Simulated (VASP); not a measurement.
Input of a VASP 6.6.1 run:

The input INCAR:

```
ALGO = Normal
EDIFF = 1E-6
ENCUT = 500
GGA = PS
GGA_COMPAT = F
ISIF = 2
ISMEAR = -1
LASPH = T
LCHARG = T
LELF = T
LREAL = F
LVHAR = T
LWAVE = F
NBANDS = 14
NELM = 120
PREC = Accurate
SIGMA = 0.05
```

File KPOINTS:

```
k-points
0
Gamma
  15 15 15
```

POSCAR

```
HfB
1.0
    0.0000000000      2.3100000000      2.3100000000
    2.3100000000      0.0000000000      2.3100000000
    2.3100000000      2.3100000000      0.0000000000
Hf B
1 1
Direct
    0.5000000000      0.5000000000      0.5000000000
    0.0000000000      0.0000000000      0.0000000000
```

Potentials or basis: VASP PAW PBE potentials, release 64 (Hf_pv, B).

Run with:

```bash
$ cat potpaw_PBE.64/Hf_pv/POTCAR potpaw_PBE.64/B/POTCAR > POTCAR
$ mpirun -np 1 vasp_std > vasp.out
```

Q: Predict the pressure.

A: 24.6 GPa.

Q: Predict the band gap on the k mesh.

A: Zero (an odd number of electrons rules out a gap without spin polarisation).

Caveat: the cell stands under pressure; the PAW data sets were made with another functional, which shifts forces and pressure a little; spin-orbit coupling is left out, which moves the levels of the heavy elements; an odd number of electrons without spin polarisation forces a metal; a magnetic or distorted state may lie lower.

The PBEsol single point behind this (2 atoms in its input) took 31 s (wall time) on one MPI rank of AMD EPYC (Zen 3). The host was shared with other jobs.
